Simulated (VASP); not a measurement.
**MnB6: relaxation of cell and atoms with PBE**

Crystal: MnB6.

```
Mn B
1.0
     4.18320    0.00000    0.00000
    -2.09160    3.62276    0.00000
     0.00000    0.00000    3.83928
Mn B
1 6
Direct
  0.00000 0.00000 0.50000
  0.30361 0.30361 0.26629
  0.00000 0.69639 0.26629
  0.69639 0.00000 0.26629
  0.00000 0.30361 0.73371
  0.30361 0.00000 0.73371
  0.69639 0.69639 0.73371
```

The cell was generated, and may not be a known phase.

```
Program                : VASP 6.6.1
Task                   : relaxation of cell and atoms
Functional             : PBE
Potentials or basis    : VASP PAW PBE potentials, release 64 (Mn_pv, B)
Cutoff                 : 640 eV
k mesh                 : 5 × 5 × 4
Occupations            : gaussian, width 0.2 eV
Spin                   : collinear spin, ferromagnetic start
Starting moments       : [4.0, 0.0, 0.0, 0.0, 0.0, 0.0, 0.0] μB
Dipole correction      : no
Second try             : not_converged
Further INCAR settings : ALGO = All; EDIFF = 1e-07; IBRION = 2; EDIFFG = -0.08; NSW = 36; ISIF = 3
```

```
Relaxed volume                                        : 8.44 Å³/atom
Relaxed cell                                          : a = 3.563 Å, b = 3.563 Å, c = 5.372 Å, α = 90.00°, β = 90.00°, γ = 120.00°
Space group after relaxing (to 0.1 Å)                 : P6/mmm (No. 191)
Pressure after relaxing                               : 0.0 GPa
Largest force after relaxing                          : 0.033 eV/Å
Net moment                                            : -0.23 μB per cell
Site moments                                          : Mn -0.26; B +0.01 μB
Valence electrons inside the program's atomic spheres : Mn 12.57; B 1.92
```

Forces in eV/Å, atoms in the order of the input:
```
Mn   0.000  0.000  0.000
B    0.010  0.018  0.026
B    0.010 -0.018  0.026
B   -0.021  0.000  0.026
B   -0.010  0.018 -0.026
B    0.021  0.000 -0.026
B   -0.010 -0.018 -0.026
```

Stress tensor (GPa, compression positive):
```
-0.09  0.00  0.00
 0.00 -0.09  0.00
 0.00  0.00  0.24
```

Final structure:
```yaml
crystal:
  lattice:
    - [3.56342, 0.00000, 0.00000]
    - [-1.78171, 3.08602, 0.00000]
    - [0.00000, 0.00000, 5.37230]
  atoms:
    - { symbol: Mn, position: [0.00000, 0.00000, 0.50000] }
    - { symbol: B, position: [0.49968, 0.49968, 0.29618] }
    - { symbol: B, position: [0.00000, 0.50032, 0.29618] }
    - { symbol: B, position: [0.50032, 0.00000, 0.29618] }
    - { symbol: B, position: [0.00000, 0.49968, 0.70382] }
    - { symbol: B, position: [0.49968, 0.00000, 0.70382] }
    - { symbol: B, position: [0.50032, 0.50032, 0.70382] }
```

Levels at points of the mesh, in eV from the Fermi level:
Spin up:
```csv
k point,band 11,band 12,band 13,band 14,band 15,band 16,band 17,band 18,band 19,band 20
"(0.00, 0.00, 0.00)",-4.33,-4.33,-3.23,-3.23,0.04,1.58,3.93,3.93,4.16,4.16
"(0.00, 0.00, 0.50)",-4.32,-4.32,-3.09,-3.09,-1.54,0.73,3.14,3.14,3.88,3.88
```
Spin down:
```csv
k point,band 13,band 14,band 15,band 16,band 17,band 18,band 19,band 20
"(0.00, 0.00, 0.00)",-3.22,-3.22,-0.36,1.59,3.91,3.91,4.06,4.06
"(0.00, 0.00, 0.50)",-3.08,-3.08,-1.53,0.34,3.15,3.15,3.78,3.78
```

Run time: 30 min on 4 MPI ranks on AMD EPYC 7R13 Processor (Zen 3), on a shared host, peak memory 0.3 GiB a rank.

Caveat: the k points lie up to 0.41 Å⁻¹ apart in the final cell; a cell axis changed by over 15 % at a fixed basis, so the end point is rough; this functional lacks dispersion, which binds layers or chains, so the pressure and a relaxed spacing across them are unreliable; the relaxation stopped at a loose force limit of 0.08 eV/Å, so its end isn't a converged minimum.
